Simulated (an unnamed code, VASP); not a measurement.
Hf in VASP and in the unnamed code

Contents of POSCAR:

```
Hf
1.0
   -1.8050000000      1.8388437500      1.8388437500
    1.8050000000     -1.7711562500      1.7711562500
    1.8050000000      1.7711562500     -1.7711562500
Hf
1
Direct
    0.0000000000      0.0000000000      0.0000000000
```

Contents of INCAR.step1:

```
PREC = Accurate
ENCUT = 520
ISMEAR = 0
SIGMA = 0.15
LREAL = False
LASPH = True
NELM = 100
NBANDS = 11
GGA = PE
ALGO = Normal
EDIFF = 1E-4
LWAVE = True
LCHARG = False
```

INCAR.step2

```
PREC = Accurate
ENCUT = 520
EDIFF = 1E-6
ISMEAR = 0
SIGMA = 0.15
LREAL = False
LASPH = True
NELM = 100
ALGO = Normal
ISIF = 2
LWAVE = False
LCHARG = False
METAGGA = R2SCAN
LMIXTAU = True
NBANDS = 11
ISTART = 1
```

KPOINTS

```
Automatic mesh
0
Gamma
  18 18 18
```

Input for the unnamed code:

```yaml
crystal:
  lattice:
    - [-1.805, 1.83884375, 1.83884375]
    - [1.805, -1.77115625, 1.77115625]
    - [1.805, 1.77115625, -1.77115625]
  atoms:
    - { symbol: Hf, position: [0.0, 0.0, 0.0] }
basis:
  ecutwfc: 500
kpoints:
  mp_grid: { grid: [18, 18, 18] }
hamiltonian:
  xc: r2scan
scf:
  occupations: { method: gaussian, width: 0.15 }
output:
  forces: true
  stress: true
  eigenvalues: true
  write_density: true
  write_potential: true
  elf: true
  volumetric_format: npy
```

Change from the starting cell: strain +0.0375 x Voigt [0, 0, 0, 1, 0, 0], atoms carried along.

Alike in both runs: task single point; functional r2SCAN; k mesh 18 × 18 × 18; occupations gaussian, width 0.15 eV; no spin polarisation.

```csv
,VASP,unnamed code
version,VASP 6.6.1,unnamed code
potentials or method,"VASP PAW PBE potentials, release 64 (Hf_pv)","scalar-relativistic, plane waves, PAW"
plane-wave cutoff (eV),520,500
valence electrons in the cell,10,26
```

VASP gave:

- gap on the k mesh at the Fermi level (eV): none
- pressure (GPa): -5.8
- traceless stress, the component that is largest in VASP (GPa): -1.91

Problem. Which values does the unnamed code return?

Solution. gap on the k mesh at the Fermi level (eV): none; pressure (GPa): -5.4; traceless stress, the component that is largest in VASP (GPa): -1.90.

VASP's potentials were made for PBE, not for r2SCAN. A gap of «none» marks a metal or a gap that the smearing closes. With one functional, cell and mesh, what is left measures potentials, basis and numerics. VASP's potentials hold 10 valence electrons a cell and the unnamed code's 26, so a difference there can come from the potentials and not from the codes.

Neither program's run includes spin-orbit coupling.

Cost of the runs:

|  | VASP | unnamed code |
| --- | --- | --- |
| wall time | not given | 61 s |
| run on | 1 core | 1 thread |
| processor | Intel Xeon Platinum 8375C (Ice Lake) | Arm Neoverse V1 |
| launch command | `mpirun -np 1 vasp_std > vasp.out` | `dft run input.yaml --threads 1 --pin off --max-ram 2560MiB --backend cpu --events-out ev --progress --plain --runs-dir out` |

Each run was timed once on a host shared with other jobs, which can slow it. A run may also have computed things that aren't shown. The unnamed code was a development build.
